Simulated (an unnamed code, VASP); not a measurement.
## Zn3N2: VASP beside the unnamed code

```xyz
40
Lattice="-4.8657 4.8657 4.8657 4.8657 -4.8657 4.8657 4.8657 4.8657 -4.8657" Properties=species:S:1:pos:R:3 pbc="T T T"
Zn   -0.9812    1.4618    1.2401
Zn   -1.2401    3.8845    3.4039
Zn    5.8469    1.4618   -1.2401
Zn    0.9812    3.4039    1.2401
Zn    1.2401    0.9812    3.4039
Zn    1.4618    1.2401   -0.9812
Zn    3.4039   -1.2401    3.8845
Zn    1.4618   -1.2401    5.8469
Zn   -1.2401    5.8469    1.4618
Zn    3.8845    3.4039   -1.2401
Zn    1.2401   -0.9812    1.4618
Zn    3.4039    1.2401    0.9812
Zn    3.4039    6.1058   -0.9812
Zn    1.4618    6.1058    0.9812
Zn    3.4039    3.6256    5.8469
Zn    3.6256    3.8845    1.4618
Zn    3.8845    1.4618    3.6256
Zn   -0.9812    3.4039    6.1058
Zn    6.1058    0.9812    1.4618
Zn    5.8469    3.4039    3.6256
Zn    6.1058   -0.9812    3.4039
Zn    0.9812    1.4618    6.1058
Zn    3.6256    5.8469    3.4039
Zn    1.4618    3.6256    3.8845
N     0.0000    2.4329    4.6711
N     0.1946    0.0000    7.2986
N     7.2986    0.1946    0.0000
N     4.6711    0.0000    2.4329
N     2.4329    4.6711    0.0000
N     0.0000    7.2986    0.1946
N     4.8657    2.4329    0.1946
N     4.6711    4.8657   -2.4329
N    -2.4329    4.6711    4.8657
N     0.1946    4.8657    2.4329
N     2.4329    0.1946    4.8657
N     4.8657   -2.4329    4.6711
N    -2.4329    2.4329    2.4329
N     2.4329    2.4329   -2.4329
N     2.4329   -2.4329    2.4329
N     2.4329    2.4329    2.4329
```

Alike in both runs: functional PBE; k mesh 4 × 4 × 4; occupations gaussian, width 0.05 eV; no spin polarisation.

The unnamed code relaxed the structure, and its values are those at the end. VASP's run is a single point on that final structure, the one shown.

|  | VASP | unnamed code |
| --- | --- | --- |
| version | VASP 6.6.1 | unnamed code |
| potentials or method | VASP PAW PBE potentials, release 64 (Zn, N) | scalar-relativistic, plane waves, PAW |
| plane-wave cutoff (eV) | 600 | 420 |
| valence electrons in the cell | 368 | 368 |

VASP gave:

- gap on the k mesh at the Fermi level (eV): none
- pressure (GPa): 5.3
- rms of the force components (eV/Å): 0.009

Question: Which values does the unnamed code return?

Answer: gap on the k mesh at the Fermi level (eV): none; pressure (GPa): 4.6; rms of the force components (eV/Å): 0.000.

A gap of «none» marks a metal or a gap that the smearing closes. The unnamed code's warnings: stress scf threshold loose.

Run times:

|  | VASP | unnamed code |
| --- | --- | --- |
| wall time | not given | 46 s |
| run on | 1 core | 8 threads |
| processor | Intel Xeon 6975P-C (Granite Rapids) | Intel Xeon Platinum 8375C (Ice Lake) |
| launch command | `mpirun -np 1 vasp_std > vasp.out` | `dft run input.yaml --threads 8 --pin off --max-ram 22528MiB --backend cpu --events-out ev --progress --plain --runs-dir out` |

Each time is that of a single run on a shared host, so it is rough. The unnamed code's time covers its whole relaxation, of 5 steps. The unnamed code was a development build. These times show the scale of the cost.
